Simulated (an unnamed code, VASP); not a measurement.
## Two plane-wave programs on Mo3W

Contents of INCAR:

```
SYSTEM = Mo3W
PREC = Accurate
ENCUT = 500
EDIFF = 1E-6
ISMEAR = 0
SIGMA = 0.1
LREAL = .False.
LASPH = .True.
NELM = 120
ALGO = Normal
ISIF = 2
LWAVE = .False.
LCHARG = .False.
GGA = PE
NBANDS = 36
GGA_COMPAT = .False.
```

File KPOINTS:

```
regular mesh
0
Gamma
  12 12 12
  0 0 0
```

POSCAR

```
Mo3W
1.0
    0.0000000000      3.2681831484      3.2681831484
    3.2681831484      0.0000000000      3.2681831484
    3.2681831484      3.2681831484      0.0000000000
Mo W
3 1
Direct
    0.2500000000      0.2500000000      0.2500000000
    0.7500000000      0.7500000000      0.7500000000
    0.5000000000      0.5000000000      0.5000000000
    0.0000000000      0.0000000000      0.0000000000
```

Input for the unnamed code:

```yaml
crystal:
  lattice:
    - [0.0, 3.2681831484, 3.2681831484]
    - [3.2681831484, 0.0, 3.2681831484]
    - [3.2681831484, 3.2681831484, 0.0]
  atoms:
    - { symbol: Mo, position: [0.25, 0.25, 0.25] }
    - { symbol: Mo, position: [0.75, 0.75, 0.75] }
    - { symbol: Mo, position: [0.5, 0.5, 0.5] }
    - { symbol: W, position: [0.0, 0.0, 0.0] }
basis:
  ecutwfc: 420
kpoints:
  mp_grid: { grid: [12, 12, 12] }
hamiltonian:
  xc: pbe
scf:
  occupations: { method: gaussian, width: 0.1 }
output:
  forces: true
  stress: true
  eigenvalues: true
```

Alike in both runs: task single point; functional PBE; k mesh 12 × 12 × 12; occupations gaussian, width 0.1 eV; no spin polarisation.

|  | VASP | unnamed code |
| --- | --- | --- |
| version | VASP 6.6.1 | unnamed code |
| potentials or method | VASP PAW PBE potentials, release 64 (Mo_sv, W_sv) | scalar-relativistic, plane waves, PAW |
| plane-wave cutoff (eV) | 500 | 420 |
| valence electrons in the cell | 56 | 56 |

|  | VASP | unnamed code | unnamed code less VASP |
| --- | --- | --- | --- |
| gap on the k mesh at the Fermi level (eV) | none | none | - |
| pressure (GPa) | -20.7 | -21.0 | -0.33 |

A gap of «none» marks a metal or a gap that the smearing closes.

Neither program's run includes spin-orbit coupling.

Time and hardware:

- unnamed code: 14 s of wall time on 1 thread of an Arm Neoverse N1, started by `dft run input.yaml --threads 1 --pin off --max-ram 2560MiB --backend cpu --events-out ev --progress --plain --runs-dir out`.

Each time is that of a single run on a shared host, so it is rough. A time includes anything else that the run computed. The unnamed code was a development build.
